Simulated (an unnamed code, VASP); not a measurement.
Given: the input of a run of VASP 6.6.1 on ZrC.

Contents of INCAR:

```
  PREC = Accurate
  ENCUT = 600
  EDIFF = 1E-7
  ISMEAR = -1
  SIGMA = 0.05
  LREAL = False
  LASPH = True
  NELM = 120
  ALGO = Normal
  ISIF = 3
  LWAVE = False
  LCHARG = False
  GGA = PE
  IBRION = 2
  NSW = 80
  EDIFFG = -0.02
  GGA_COMPAT = False
  NELMIN = 4
```

Contents of KPOINTS:

```
Automatic mesh
0
Gamma
  10 10 10
```

File POSCAR:

```
ZrC
1.0
    0.0000000000      2.3650000000      2.3650000000
    2.3650000000      0.0000000000      2.3650000000
    2.3650000000      2.3650000000      0.0000000000
Zr C
1 1
Direct
    0.5000000000      0.5000000000      0.5000000000
    0.0000000000      0.0000000000      0.0000000000
```

Potentials or basis: VASP PAW PBE potentials, release 64 (Zr_sv, C).

The run is started by

```bash
$ cat potpaw_PBE.64/Zr_sv/POTCAR potpaw_PBE.64/C/POTCAR > POTCAR
$ mpirun -np 1 vasp_std > vasp.out
```

Q: Set up the same calculation for the unnamed code. Potentials there: all-electron LAPW, scalar-relativistic.

A: As run (the cutoff follows the program's own potentials):

input.yaml

```yaml
crystal:
  lattice:
    - [0.0, 2.365, 2.365]
    - [2.365, 0.0, 2.365]
    - [2.365, 2.365, 0.0]
  atoms:
    - { symbol: Zr, position: [0.5, 0.5, 0.5] }
    - { symbol: C, position: [0.0, 0.0, 0.0] }
kpoints:
  mp_grid: { grid: [10, 10, 10] }
scf:
  occupations: { method: fermi_dirac, width: 0.05 }
hamiltonian:
  xc: pbe
  pseudopotentials: { kind: all_electron, lapw: { basis_error: 0.001 } }
output:
  forces: true
  stress: true
relax:
  f_tol: 0.02
  max_steps: 60
  cell: {}
```

Potentials or basis: all-electron LAPW, scalar-relativistic.

Launch:

```bash
$ dft run input.yaml --threads 1 --pin off --max-ram 3072MiB --backend cpu --events-out ev --progress --plain --runs-dir out
```

Both were run:

|  | VASP | unnamed code | unnamed code less VASP |
| --- | --- | --- | --- |
| relaxed volume (Å³/atom) | 13.06 | 13.05 | -0.007 |
| relaxed length of the cell vector where the two differ most in proportion (Å) | 3.330 | 3.330 | -0.0006 |

The unnamed code ran all-electron here, and VASP with PAW potentials.

Cost of the runs:

- unnamed code: 24 s of wall time on 1 thread of an Arm Neoverse V1, started by `dft run input.yaml --threads 1 --pin off --max-ram 3072MiB --backend cpu --events-out ev --progress --plain --runs-dir out`.

Each time is that of a single run on a shared host, so it is rough. The unnamed code's time covers its whole relaxation, of 5 steps. The unnamed code was a development build. These times show the scale of the cost.
